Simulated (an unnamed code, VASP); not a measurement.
# One calculation of GaP, two programs

```
CELL_PARAMETERS angstrom
1.94228 1.12138 6.43505
-1.94228 1.12138 6.43505
0.00000 -2.24275 6.43505
ATOMIC_POSITIONS crystal
Ga 0.43558 0.43558 0.43558
Ga 0.56442 0.56442 0.56442
P 0.05751 0.05751 0.05751
P 0.94249 0.94249 0.94249
```

Alike in both runs: task relaxation of cell and atoms; functional PBEsol; k mesh 12 × 12 × 12; occupations gaussian, width 0.02 eV; no spin polarisation.

|  | VASP | unnamed code |
| --- | --- | --- |
| version | VASP 6.6.1 | unnamed code |
| potentials or method | VASP PAW PBE potentials, release 64 (Ga_d, P) | scalar-relativistic, plane waves, PAW |
| plane-wave cutoff (eV) | 600 | 420 |
| valence electrons in the cell | 36 | 36 |

```tsv
	VASP	unnamed code	unnamed code less VASP
gap on the k mesh at the Fermi level, each at its own relaxed structure (eV)	0.69	0.68	-0.013
relaxed volume (Å³/atom)	20.18	20.19	+0.011
relaxed length of the cell vector where the two differ most in proportion (Å)	6.730	6.732	+0.0025
```

VASP's potentials were made for PBE, not for PBEsol.

Run times:

|  | VASP | unnamed code |
| --- | --- | --- |
| wall time | not given | 98 s |
| run on | 1 core | 1 thread |
| processor | virtual AMD Turin | Intel Xeon Platinum 8259CL (Skylake/Cascade Lake) |
| launch command | `mpirun -np 1 vasp_std > vasp.out` | `dft run input.yaml --threads 1 --pin off --max-ram 2560MiB --backend cpu --events-out ev --progress --plain --runs-dir out` |

Each run was timed once on a shared host, so it is rough. The unnamed code's time covers its whole relaxation, of 5 steps. The unnamed code was a development build. These times show the scale of the cost.
